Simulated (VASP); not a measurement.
A run of VASP 6.6.1 is set up as follows.

File INCAR:

```
SYSTEM = MgCl2
GGA = PE
ISMEAR = 0
SIGMA = 0.03
LWAVE = .FALSE.
LCHARG = .FALSE.
ISIF = 0
PREC = Accurate
LASPH = .TRUE.
LREAL = Auto
ALGO = Normal
EDIFF = 1E-6
NELM = 120
GGA_COMPAT = .FALSE.
ENCUT = 340
EFERMI = MIDGAP
NELMDL = -8
NBANDS = 19
ROPT = -0.00025 -0.00025
ADDGRID = .FALSE.
```

Contents of KPOINTS:

```
k-points
0
Gamma
  1 1 1
```

Contents of POSCAR:

```
MgCl2
1.0
   10.0000000000      0.0000000000      0.0000000000
    0.0000000000     14.0000000000      0.0000000000
    0.0000000000      0.0000000000     10.0000000000
Cl Mg
2 1
Direct
    0.5480150000      0.6489714300      0.5507400000
    0.4545850000      0.3540285700      0.4560600000
    0.5010850000      0.5015428600      0.5073500000
```

Potentials or basis: VASP PAW PBE potentials, release 64 (Cl, Mg).

Run with:

```sh
$ cat potpaw_PBE.64/Cl/POTCAR potpaw_PBE.64/Mg/POTCAR > POTCAR
$ mpirun -np 1 vasp_gam > vasp.out
```

Task: Predict the gap between the frontier levels.

Result: 5.08 eV.

Task: What does it give for the largest force?

Result: 0.244 eV/Å.

Forces on the atoms (eV/Å):
```
Cl   0.055  0.228  0.066
Cl  -0.010 -0.023  0.003
Mg  -0.045 -0.205 -0.069
```

Caveat: the cell differs from its parent crystal (last atom moved by 0.04 Å along z).

Cost: the PBE single point behind this (3 atoms in its input) took 53 s of wall time on one MPI rank of Intel Xeon Platinum 8488C (Sapphire Rapids). The host was shared with other jobs, which can slow a run.
